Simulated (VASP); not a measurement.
Write the native input for VASP 6.6.1 that does the following.

- Task: single point
- Functional: r2SCAN
- Potentials or basis: VASP PAW PBE potentials, release 64 (Fe)
- Cutoff: 520 eV
- k mesh: 15 × 15 × 9
- Occupations: fermi-dirac, width 0.05 eV
- Spin: collinear spin, antiferromagnetic start
- Starting moments: [2.396, -2.396] μB
- Dipole correction: no
- Further INCAR settings: ALGO = Normal; EDIFF = 1e-06; NBANDS = 19

Crystal: Fe.

```
Fe
1.0
     2.33913    0.00000    0.00000
     0.00000    2.33913    0.00000
     0.00000    0.00000    3.80494
Fe
2
Direct
  0.00000 0.00000 0.00000
  0.50000 0.50000 0.50000
```

The input as run:

POSCAR

```
Fe
1.0
    2.3391297495      0.0000000000      0.0000000000
    0.0000000000      2.3391297495      0.0000000000
    0.0000000000      0.0000000000      3.8049414861
Fe
2
Direct
    1.0000000000      1.0000000000      0.0000000000
    0.5000000000      0.5000000000      0.5000000000
```

INCAR.step1

```
SYSTEM = Fe
ALGO = Normal ; EDIFF = 1E-4
ENCUT = 520 ; GGA = PE
ISMEAR = -1 ; ISPIN = 2
LASPH = .True. ; LCHARG = .False.
LMAXMIX = 4 ; LREAL = .False.
LWAVE = .True. ; MAGMOM = 2.396 -2.396
NBANDS = 19 ; NELM = 150
PREC = Accurate ; SIGMA = 0.05
```

INCAR.step2

```
SYSTEM = Fe
ALGO = Normal ; EDIFF = 1E-6
ENCUT = 520 ; ISIF = 2
ISMEAR = -1 ; ISPIN = 2
ISTART = 1 ; LASPH = .True.
LCHARG = .True. ; LELF = .True.
LMAXMIX = 4 ; LMIXTAU = .True.
LORBIT = 11 ; LREAL = .False.
LVHAR = .True. ; LWAVE = .False.
MAGMOM = 2.396 -2.396 ; METAGGA = R2SCAN
NBANDS = 19 ; NELM = 150
PREC = Accurate ; SIGMA = 0.05
```

KPOINTS

```
k-points
0
Gamma
  15 15 9
  0 0 0
```

Potentials or basis: VASP PAW PBE potentials, release 64 (Fe).

Launch:

```sh
$ cat potpaw_PBE.64/Fe/POTCAR > POTCAR
$ cp INCAR.step1 INCAR
$ mpirun -np 1 vasp_std > vasp.out
$ cp INCAR.step2 INCAR
$ mpirun -np 1 vasp_std > vasp.out
```

Results of the run:

The pressure is 16.3 GPa, the band gap on the k mesh is zero (filled and empty bands overlap) and the net moment is 0.00 μB per cell. The site moments are Fe +2.16, -2.16 μB. The valence electrons inside the program's atomic spheres are Fe 7.48.

Caveat: the stress differs along the axes, from 12 to 18 GPa; the antiferromagnetic order is the one typed at the start, and another may lie lower; the PAW data sets were made with another functional, which shifts forces and pressure a little.

It took 7.2 min on 1 thread of Oxide Virtual Turin-like Processor, on a shared host, peak memory 0.18 GiB.
